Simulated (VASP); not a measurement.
HfN: single point with PBEsol

Crystal: HfN.

```
CELL_PARAMETERS angstrom
0.00000 2.20510 2.20510
2.20510 0.00000 2.20510
2.20510 2.20510 0.00000
ATOMIC_POSITIONS crystal
Hf 0.00000 0.00000 0.00000
N 0.50000 0.50000 0.50000
```

```json
{
 "Program": "VASP 6.6.1",
 "Task": "single point",
 "Functional": "PBEsol",
 "Potentials or basis": "VASP PAW PBE potentials, release 64 (Hf_pv, N)",
 "Cutoff": "600 eV",
 "k mesh": "10 × 10 × 10",
 "Occupations": "fermi-dirac, width 0.05 eV",
 "Spin": "no spin polarisation",
 "Dipole correction": "no",
 "Further INCAR settings": "ALGO = Normal; EDIFF = 1e-06; NBANDS = 14"
}
```

The pressure is 17.6 GPa and the band gap on the k mesh is zero (an odd number of electrons rules out a gap without spin polarisation).

Levels at points of the mesh, in eV from the Fermi level:
| k point | band 4 | band 5 | band 6 | band 7 | band 8 | band 9 | band 10 | band 11 | band 12 | band 13 |
| --- | --- | --- | --- | --- | --- | --- | --- | --- | --- | --- |
| (0.00, 0.00, 0.00) | -17.91 | -3.10 | -3.10 | -3.10 | -0.45 | -0.45 | -0.45 | 2.09 | 2.09 | 2.50 |
| (0.50, 0.00, 0.00) | -14.68 | -9.37 | -6.59 | -6.59 | 3.61 | 4.06 | 4.06 | 4.77 | 9.75 | 9.75 |
| (0.50, 0.50, 0.00) | -16.78 | -5.38 | -4.22 | -3.72 | -3.72 | 4.47 | 6.10 | 6.10 | 6.48 | 8.89 |

It took 35 s on 1 thread of Intel Xeon 8259CL (shared host), peak memory 0.17 GiB.

Caveat: the cell stands under pressure; the PAW data sets were made with another functional, which shifts forces and pressure a little; spin-orbit coupling is left out, which moves the levels of the heavy elements; an odd number of electrons without spin polarisation forces a metal; a magnetic or distorted state may lie lower.
